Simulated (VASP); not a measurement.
# ZrGe2Pd3 (P-4m2) in VASP: relaxation of cell and atoms with PBE

Aim: the relaxation of cell and atoms of ZrGe2Pd3 with PBE.

Everything below comes from runs of VASP 6.6.1. Logs are shortened: lines on timing, memory, paths and dates and some standing lists are left out, and cuts for length are marked.

### 1 The cell of the first run

It takes space group P-4m2 (No. 115, tetragonal). The conventional cell has a = 3.930 Å, b = 3.930 Å, c = 7.131 Å, α = 90.00°, β = 90.00°, γ = 90.00°. Within 2.6 Å of Zr (site symmetry -4m2) lie 2 Ge at 2.00 Å. Ge (site symmetry 2mm) has 2 Pd at 1.99 Å and 1 Zr at 2.00 Å within 2.6 Å. Within 2.6 Å of Pd (site symmetry 2mm) lie 2 Ge at 1.99 Å and 2 Pd at 2.35 Å. Pd (site symmetry -4m2) has 4 Pd at 2.35 Å and 8 Ge at 3.19 Å within 3.2 Å.

The cell was generated, and may not be a known phase.

### 2 Relaxation of cell and atoms, PBE

Contents of INCAR:

```
PREC = Accurate
ENCUT = 600
EDIFF = 1E-6
ISMEAR = 0
SIGMA = 0.2
LREAL = F
LASPH = T
NELM = 80
ALGO = Normal
ISIF = 3
LWAVE = F
LCHARG = F
GGA = PE
IBRION = 2
NSW = 36
EDIFFG = -0.08
```

Contents of KPOINTS:

```
regular mesh
0
Gamma
  4 4 3
```

Contents of POSCAR:

```
ZrGe2Pd3
1.0
    3.9301111000      0.0000000000      0.0000000000
    0.0000000000      3.9301111000      0.0000000000
    0.0000000000      0.0000000000      7.1309086400
Zr Ge Pd
1 2 3
Direct
    0.5000000000      0.5000000000      0.0000000000
    0.5000000000      0.5000000000      0.7198808300
    0.5000000000      0.5000000000      0.2801191700
    0.0000000000      0.5000000000      0.6796876000
    0.5000000000      0.0000000000      0.3203124000
    0.0000000000      0.0000000000      0.5000000000
```

Potentials or basis: VASP PAW PBE potentials, release 64 (Zr_sv, Ge_d, Pd).

Launch:

```sh
$ cat potpaw_PBE.64/Zr_sv/POTCAR potpaw_PBE.64/Ge_d/POTCAR potpaw_PBE.64/Pd/POTCAR > POTCAR
$ mpirun -np 1 vasp_std > vasp.out
```

OUTCAR:

```text
PREC = Accurate
   ENCUT = 600
   EDIFF = 1E-6
   ISMEAR = 0
   LREAL = F
   LASPH = T
   NELM = 80
   ISIF = 3
   GGA = PE
   IBRION = 2
   NSW = 36
   EDIFFG = -0.08

 ion  position               nearest neighbor table
   1  0.500  0.500  0.000-   2 2.00   3 2.00   4 3.01   5 3.01   5 3.01   4 3.01
   2  0.500  0.500  0.720-   4 1.99   4 1.99   1 2.00
   3  0.500  0.500  0.280-   5 1.99   5 1.99   1 2.00
   4  0.000  0.500  0.680-   2 1.99   2 1.99   6 2.35   6 2.35   1 3.01   1 3.01
   5  0.500  0.000  0.320-   3 1.99   3 1.99   6 2.35   6 2.35   1 3.01   1 3.01
   6  0.000  0.000  0.500-   4 2.35   5 2.35   4 2.35   5 2.35

  LATTYP: Found a simple tetragonal cell.
 ALAT       =     3.9301111000
 C/A-ratio  =     1.8144292766

  Lattice vectors:

 A1 = (   3.9301111000,   0.0000000000,   0.0000000000)
 A2 = (   0.0000000000,   3.9301111000,   0.0000000000)
 A3 = (   0.0000000000,   0.0000000000,   7.1309086400)

Analysis of symmetry for initial positions (statically):
=====================================================================
 Subroutine PRICEL returns:
 Original cell was already a primitive cell.

 Routine SETGRP: Setting up the symmetry group for a
 simple tetragonal supercell.

 Subroutine GETGRP returns: Found  8 space group operations
 (whereof  8 operations were pure point group operations)
 out of a pool of 16 trial point group operations.

The static configuration has the point symmetry D_2d.

Analysis of symmetry for dynamics (positions and initial velocities):
=====================================================================
 Subroutine PRICEL returns:
 Original cell was already a primitive cell.

 Routine SETGRP: Setting up the symmetry group for a
 simple tetragonal supercell.

 Subroutine GETGRP returns: Found  8 space group operations
 (whereof  8 operations were pure point group operations)
 out of a pool of 16 trial point group operations.

The dynamic configuration has the point symmetry D_2d.

 Subroutine INISYM returns: Found  8 space group operations
 (whereof  8 operations are pure point group operations),
 and found     1 'primitive' translations

----------------------------------------------------------------------------------------

                                     Primitive cell

  volume of cell :     110.1424

  direct lattice vectors                    reciprocal lattice vectors
     3.930111100  0.000000000  0.000000000     0.254445733  0.000000000  0.000000000
     0.000000000  3.930111100  0.000000000     0.000000000  0.254445733  0.000000000
     0.000000000  0.000000000  7.130908640     0.000000000  0.000000000  0.140234583

  length of vectors
     3.930111100  3.930111100  7.130908640     0.254445733  0.254445733  0.140234583

  position of ions in fractional coordinates (direct lattice)
     0.500000000  0.500000000  0.000000000
     0.500000000  0.500000000  0.719880830
     0.500000000  0.500000000  0.280119170
     0.000000000  0.500000000  0.679687600
     0.500000000  0.000000000  0.320312400
     0.000000000  0.000000000  0.500000000

  ion indices of the primitive-cell ions
   primitive index   ion index
                 1           1
                 2           2
                 3           3
                 4           4
                 5           5
                 6           6

----------------------------------------------------------------------------------------

 KPOINTS: regular mesh

Automatic generation of k-mesh.
 Grid dimensions read from file:
 generate k-points for:    4    4    3

 Generating k-lattice:

  Cartesian coordinates                     Fractional coordinates (reciprocal lattice)
     0.063611433  0.000000000  0.000000000     0.250000000  0.000000000  0.000000000
     0.000000000  0.063611433  0.000000000     0.000000000  0.250000000  0.000000000
     0.000000000  0.000000000  0.046744861     0.000000000  0.000000000  0.333333333

  Length of vectors
     0.063611433  0.063611433  0.046744861

  Shift w.r.t. Gamma in fractional coordinates (k-lattice)
     0.000000000  0.000000000  0.000000000

 Subroutine IBZKPT returns following result:
 ===========================================

 Found     12 irreducible k-points:

 Following reciprocal coordinates:
            Coordinates               Weight
  0.000000  0.000000  0.000000      1.000000
  0.250000  0.000000  0.000000      4.000000
  0.500000  0.000000  0.000000      2.000000
  0.250000  0.250000  0.000000      4.000000
  0.500000  0.250000  0.000000      4.000000
  0.500000  0.500000  0.000000      1.000000
  0.000000  0.000000  0.333333      2.000000
  0.250000  0.000000  0.333333      8.000000
  0.500000  0.000000  0.333333      4.000000
  0.250000  0.250000  0.333333      8.000000
  0.500000  0.250000  0.333333      8.000000
  0.500000  0.500000  0.333333      2.000000
   k-points           NKPTS =     12   k-points in BZ     NKDIM =     12   number of bands    NBANDS=     42
   number of dos      NEDOS =    301   number of ions     NIONS =      6
   total plane-waves  NPLWV =  61440
   dimension x,y,z NGX =    32 NGY =   32 NGZ =   60
   dimension x,y,z NGXF=    64 NGYF=   64 NGZF=  120
   ions per type =               1   2   3
   NGX,Y,Z   is equivalent  to a cutoff of  13.54, 13.54, 13.99 a.u.
   NGXF,Y,Z  is equivalent  to a cutoff of  27.07, 27.07, 27.98 a.u.
 SYSTEM =  unknown system
   PREC   = accura    normal or accurate (medium, high low for compatibility)
   ISTART =      0    job   : 0-new  1-cont  2-samecut
   ICHARG =      2    charge: 1-file 2-atom 10-const
   ISPIN  =      1    spin polarized calculation?
   LNONCOLLINEAR =      F non collinear calculations
   LSORBIT =      F    spin-orbit coupling
   LASPH  =      T    aspherical Exc in radial PAW
   ENCUT  =  600.0 eV  44.10 Ry    6.64 a.u.   7.85  7.85 14.24*2*pi/ulx,y,z
   NELM   =     80;   NELMIN=  2; NELMDL= -5     # of ELM steps
   EDIFF  = 0.1E-05   stopping-criterion for ELM
   LREAL  =      F    real-space projection
   EDIFFG = -.8E-01   stopping-criterion for IOM
   NSW    =     36    number of steps for IOM
   IBRION =      2    ionic relax: 0-MD 1-quasi-New 2-CG
   NFREE  =      1    steps in history (QN), initial steepest desc. (CG)
   ISIF   =      3    stress and relaxation
   ISYM   =      2    0-nonsym 1-usesym 2-fastsym
   POTIM  = 0.5000    time-step for ionic-motion
   TEBEG  =    0.0;   TEEND  =   0.0 temperature during run
   PSTRESS=    0.0 pullay stress
   NELECT =      70.0000    total number of electrons
   NUPDOWN=      -1.0000    fix difference up-down
   EMIN   =  10.00;   EMAX   =-10.00  energy-range for DOS
   EFERMI =   0.00;   METHOD = LEGACY
   ISMEAR =     0;   SIGMA  =   0.20  broadening in eV -4-tet -1-fermi 0-gaus
   EFERMI_NEDOS =   21; number of points for ismear=-14 and -15
   IALGO  =     38    algorithm
   IMIX   =      4    mixing-type and parameters
     AMIX     =   0.40;   BMIX     =  1.00
     AMIX_MAG =   1.60;   BMIX_MAG =  1.00
  volume/ion in A,a.u.               =      18.36       123.88
  Fermi-wavevector in a.u.,A,eV,Ry     =   1.407525  2.659836 26.954850  1.981126
  Thomas-Fermi vector in A             =   2.529775
   LORBIT       =      0    0 simple, 1 ext, 2 COOP (PROOUT), +10 PAW based schemes
   GGA     = PE    functional components
   LHFCALC =     F    Hartree Fock is set to
   AEXX    =    0.0000 exact exchange contribution
   IVDW    =     0    specifies the selected vdW correction
   LEPSILON=     F    determine dielectric tensor
   LRPA    =     F    only Hartree local field effects (RPA)
 conjugate gradient relaxation of ions
 non-spin polarized calculation
 Gauss-broadening in eV      SIGMA  =   0.20
  energy-cutoff  :      600.00
  volume of cell :      110.14
 maximum number of plane-waves:      3693
 NGX is ok and might be reduce to    32

--------------------------------------- Ionic step        1  -------------------------------------------

 number of electron      70.0000024 magnetization

 Free energy of the ion-electron system (eV)
  ---------------------------------------------------
  ext. energy  EPLUGINS =         0.00000000
  ---------------------------------------------------
  free energy    TOTEN  =       -16.25705641 eV

  energy without entropy =      -16.13547492  energy(sigma->0) =      -16.19626567

------------------------ aborting loop because EDIFF is reached ----------------------------------------

  FORCE on cell =-STRESS in cart. coord.  units (eV):
  Direction    XX          YY          ZZ          XY          YZ          ZX
  --------------------------------------------------------------------------------------
  -------------------------------------------------------------------------------------
  Total       49.2353515     49.2353515     67.3887475      0.0000000      0.0000000      0.0000000
  in kB      716.1979895    716.1979895    980.2648717      0.0000000      0.0000000      0.0000000
  external PRESSURE =     804.2202836 kB  Pullay stress =       0.0000000 kB
[... 25 lines left out ...]
  energy  without entropy=      -16.1354749244  energy(sigma->0) =      -16.19626567

--------------------------------------- Ionic step        2  -------------------------------------------

 number of electron      70.0000069 magnetization

 E-fermi :  -0.1486     XC(G=0):  -6.5306

 val. band max:       -0.1595627122   @ k =   0.2500   0.0000   0.3333
 cond. band min:      -0.1469751608   @ k =   0.2500   0.2500   0.0000
 fundamental gap:      0.0125875514
 Fermi energy:        -0.1486230384

 k-point     1 :       0.0000    0.0000    0.0000
  band No.  band energies     occupation
      1     -50.9728      2.00000
      2     -28.9654      2.00000
      3     -28.9654      2.00000
      4     -28.8685      2.00000
      5     -25.1166      2.00000
      6     -25.1096      2.00000
[... 602 lines left out ...]
  FREE ENERGIE OF THE ION-ELECTRON SYSTEM (eV)
  ---------------------------------------------------
  free  energy   TOTEN  =       -28.2549158012 eV

  energy  without entropy=      -28.1053674114  energy(sigma->0) =      -28.18014161

 E-fermi :   3.8639     XC(G=0):  -9.3648

 val. band max:        3.8593945781   @ k =   0.2500   0.2500   0.0000
 cond. band min:       3.9016250095   @ k =   0.5000   0.5000   0.0000
 fundamental gap:      0.0422304314
 Fermi energy:         3.8639380822

 k-point     1 :       0.0000    0.0000    0.0000
  band No.  band energies     occupation
      1     -46.1151      2.00000
      2     -24.2210      2.00000
      3     -24.2210      2.00000
      4     -23.9501      2.00000
      5     -20.5201      2.00000
      6     -20.3507      2.00000
[... 529 lines left out ...]
     41       5.2805      0.00000
     42       5.6964      0.00000

 E-fermi :   4.7740     XC(G=0):  -9.9023

 val. band max:        4.7366632229   @ k =   0.2500   0.0000   0.3333
 cond. band min:       4.7856578460   @ k =   0.5000   0.5000   0.0000
 fundamental gap:      0.0489946231
 Fermi energy:         4.7740025252

 k-point     1 :       0.0000    0.0000    0.0000
  band No.  band energies     occupation
      1     -45.2798      2.00000
      2     -23.2798      2.00000
      3     -23.2798      2.00000
      4     -23.1773      2.00000
      5     -19.8246      2.00000
      6     -19.7630      2.00000
[... 529 lines left out ...]
     41       6.4669      0.00000
     42       6.6934      0.00000

[... ionic steps 4 to 33 ...]

--------------------------------------- Ionic step       34  -------------------------------------------

 number of electron      70.0000010 magnetization

------------------------ aborting loop because EDIFF is reached ----------------------------------------

  FORCE on cell =-STRESS in cart. coord.  units (eV):
  Direction    XX          YY          ZZ          XY          YZ          ZX
  --------------------------------------------------------------------------------------
  -------------------------------------------------------------------------------------
  Total        0.5564658      0.5564658     -1.6146484      0.0000000     -0.0000000      0.0000000
  in kB        8.1112188      8.1112188    -23.5356173      0.0000000     -0.0000000      0.0000000
  external PRESSURE =      -2.4377265 kB  Pullay stress =       0.0000000 kB
[... 65 lines left out ...]
  energy  without entropy=      -33.5108397166  energy(sigma->0) =      -33.54400035

--------------------------------------- Ionic step       36  -------------------------------------------

 number of electron      70.0000083 magnetization

 Free energy of the ion-electron system (eV)
  ---------------------------------------------------
  ext. energy  EPLUGINS =         0.00000000
  ---------------------------------------------------
  free energy    TOTEN  =       -33.60014170 eV

  energy without entropy =      -33.53277684  energy(sigma->0) =      -33.56645927

 E-fermi :   8.2881     XC(G=0): -11.7111

 val. band max:        8.2634134239   @ k =   0.0000   0.0000   0.0000
 cond. band min:       8.3578433637   @ k =   0.5000   0.2500   0.0000
 fundamental gap:      0.0944299399
 Fermi energy:         8.2881365316

 k-point     1 :       0.0000    0.0000    0.0000
  band No.  band energies     occupation
      1     -40.8393      2.00000
      2     -18.9407      2.00000
      3     -18.4965      2.00000
      4     -18.4965      2.00000
      5     -16.7578      2.00000
      6     -16.7551      2.00000
[... 562 lines left out ...]
  FREE ENERGIE OF THE ION-ELECTRON SYSTEM (eV)
  ---------------------------------------------------
  free  energy   TOTEN  =       -33.6001417003 eV

  energy  without entropy=      -33.5327768442  energy(sigma->0) =      -33.56645927

 reached required accuracy - stopping structural energy minimisation
```

Wall time 24 min (1 thread of Intel Xeon 6975P-C (Granite Rapids), shared host); peak memory 0.29 GiB.

What came out:

- Free energy: -33.6001 eV
- Relaxed volume: 18.31 Å³/atom
- Relaxed cell: a = 3.064 Å, b = 3.064 Å, c = 11.705 Å, α = 90.00°, β = 90.00°, γ = 90.00°
- Space group after relaxing (to 0.1 Å): P-4m2 (No. 115)
- Energy gained by relaxing: 2890.5 meV/atom
- Ionic steps: 36
- Pressure after relaxing: 0.0 GPa
- Largest force after relaxing: 0.044 eV/Å
- Band gap on the k mesh: zero (bands 35 and 36 overlap by 1.13 eV)

Forces in eV/Å, atoms in the order of the input:
```
Zr   0.000  0.000  0.000
Ge   0.000  0.000  0.044
Ge   0.000  0.000 -0.044
Pd   0.000  0.000  0.003
Pd   0.000  0.000 -0.003
Pd   0.000  0.000  0.000
```

Stress tensor (GPa, compression positive):
```
 0.01  0.00  0.00
 0.00  0.01  0.00
 0.00  0.00 -0.11
```

The path:
```
step  energy change (eV)  largest force (eV/Å)  pressure (GPa)  volume (Å³)
   1              0.0000               11.1813           80.42       110.14
   2             -3.9007                0.4820           -7.91       330.89
   3            -11.9979                0.6465           -4.93       182.88
   4            -12.1848                0.7746           -3.06       175.75
   5            -12.2741                0.9713            0.53       165.58
   6            -12.2768                0.9461           -0.01       166.85
   7            -12.9519                1.5349           -2.49       169.15
   8            -13.1673                1.9808           -3.14       170.43
   9            -13.4828                1.0433           -0.30       161.39
  10            -13.4902                1.0251           -0.76       162.42
  11            -13.7995                1.3106           -0.37       158.10
  12            -13.9478                1.7871            0.85       152.37
  13            -14.2474                1.7441           -0.26       151.66
  14            -14.8807                1.3999           -2.82       149.22
  15            -14.9630                1.9581           -2.32       142.95
  16            -15.1656                1.9044           -3.79       146.69
  17            -15.3685                1.9641           -2.61       142.17
  18            -15.4681                1.9820           -0.69       137.04
  19            -15.6188                1.6325           -0.83       136.04
  20            -15.8582                0.5669           -0.24       133.06
  21            -15.9166                0.4100           -0.25       132.36
  22            -16.0549                0.1573           -0.21       130.10
  23            -16.1975                1.3389            0.71       124.90
  24            -16.2359                1.3855            0.45       124.67
  25            -16.3406                1.5130           -0.30       123.88
  26            -16.4826                1.5563           -1.04       121.83
  27            -16.2799                2.2670            0.65       115.99
  28            -16.4931                1.4328           -1.04       120.80
  29            -16.5928                1.3409           -0.93       119.76
  30            -16.8448                1.0448           -0.36       116.49
  31            -17.0055                1.8312            3.26       109.41
  32            -17.1140                1.5389            1.14       110.13
  33            -17.1766                1.1679           -1.52       111.00
  34            -17.2594                0.8736           -0.24       109.92
  35            -17.3201                0.3408            2.44       107.92
  36            -17.3431                0.0438           -0.03       109.88
```

Final structure:
```
CELL_PARAMETERS angstrom
3.06388 0.00000 0.00000
0.00000 3.06388 0.00000
0.00000 0.00000 11.70528
ATOMIC_POSITIONS crystal
Zr 0.50000 0.50000 0.00000
Ge 0.50000 0.50000 0.63426
Ge 0.50000 0.50000 0.36574
Pd 0.00000 0.50000 0.81096
Pd 0.50000 0.00000 0.18904
Pd 0.00000 0.00000 0.50000
```

Levels at points of the mesh, in eV from the Fermi level:
```csv
k point,band 33,band 34,band 35,band 36,band 37,band 38
"(0.00, 0.00, 0.00)",-1.58,-1.56,-0.80,-0.02,1.18,3.09
"(0.50, 0.00, 0.00)",-1.59,-1.13,-0.44,-0.42,0.58,1.55
"(0.50, 0.50, 0.00)",-1.06,-1.06,0.47,0.47,1.50,1.64
```

Caveat: the k points lie up to 0.51 Å⁻¹ apart in the final cell, too coarse for converged energies and pressures of a metal; a cell axis changed by over 15 % at a fixed basis, so the end point is rough; the relaxation stopped at a loose force limit of 0.08 eV/Å, so its end isn't a converged minimum.

The gap in the log of VASP goes by the Fermi energy; the results here count the filled bands.